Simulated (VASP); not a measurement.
A run of VASP 6.6.1 is set up as follows.

The input INCAR:

```
SYSTEM = K3Zn4F12
PREC = Accurate
ENCUT = 520
EDIFF = 1E-7
ISMEAR = 0
SIGMA = 0.05
LREAL = Auto
LASPH = .TRUE.
NELM = 60
ALGO = Normal
ISIF = 2
LWAVE = .FALSE.
LCHARG = .FALSE.
GGA = PS
NBANDS = 94
NELECT = 160.0
```

The input KPOINTS:

```
Automatic mesh
0
G
  4 4 4
  0 0 0
```

POSCAR

```
K3Zn4F12
1.0
   -4.0521678200      4.0521678200      4.0521678200
    4.0521678200     -4.0521678200      4.0521678200
    4.0521678200      4.0521678200     -4.0521678200
K Zn F
3 4 12
Direct
   -0.3791849371      0.1208150851      0.5000000222
   -0.0023046923     -0.0023046923      0.0000000000
    0.4976953299      0.4976953299      0.0000000000
    0.4922461479      0.5094117746      0.5000000222
    0.0094117523     -0.0077538743      0.5000000222
    0.0094117523      0.5094117746      0.0171656267
    0.4922461479     -0.0077538743     -0.0171656267
    0.7413980944      0.7608296687      0.5000000222
    0.2608297699      0.2413981956      0.5000000222
    0.2608296465      0.7608296687      0.0194315743
    0.7413980944      0.2413980722     -0.0194315743
    0.4803937266      0.2540285955      0.2263651311
   -0.0078936760      0.7462272379      0.2458791304
    0.0276634643      0.2540285955      0.7736349133
    0.5003481075      0.7462272379      0.7541209140
    0.7540286177      0.5276634866      0.7736349133
    0.2462272157      0.0003480853      0.7541209140
    0.2462272157      0.4921063462      0.2458791304
    0.7540286177     -0.0196062956      0.2263651311
```

Potentials or basis: VASP PAW PBE potentials, release 64 (K_sv, Zn, F).

Launch:

```bash
$ cat potpaw_PBE.64/K_sv/POTCAR potpaw_PBE.64/Zn/POTCAR potpaw_PBE.64/F/POTCAR > POTCAR
$ mpirun -np 1 vasp_std > vasp.out
```

Question: Estimate the largest force.

Answer: 1.171 eV/Å.

Forces on the atoms (eV/Å):
```
K    0.000  0.000 -1.171
K    0.000  0.000  0.057
K    0.000  0.000  0.057
Zn  -0.099  0.099  0.080
Zn   0.099 -0.099  0.080
Zn  -0.099 -0.099  0.080
Zn   0.099  0.099  0.080
F    0.104 -0.104  0.078
F   -0.104  0.104  0.078
F    0.104  0.104  0.078
F   -0.104 -0.104  0.078
F    0.000  0.144  0.090
F    0.000 -0.032  0.016
F    0.000 -0.144  0.090
F    0.000  0.032  0.016
F   -0.144  0.000  0.090
F    0.032  0.000  0.016
F   -0.032  0.000  0.016
F    0.144  0.000  0.090
```

Caveat: the cell carries a net charge on a neutralising background, which shifts energy and pressure; the PAW data sets were made with another functional, which shifts forces and pressure a little.

Time and hardware: the PBEsol single point behind this (19 atoms in its input) took 7.9 min (wall time) on one MPI rank of Intel Xeon 6975P-C (Granite Rapids). The host was shared with other jobs.
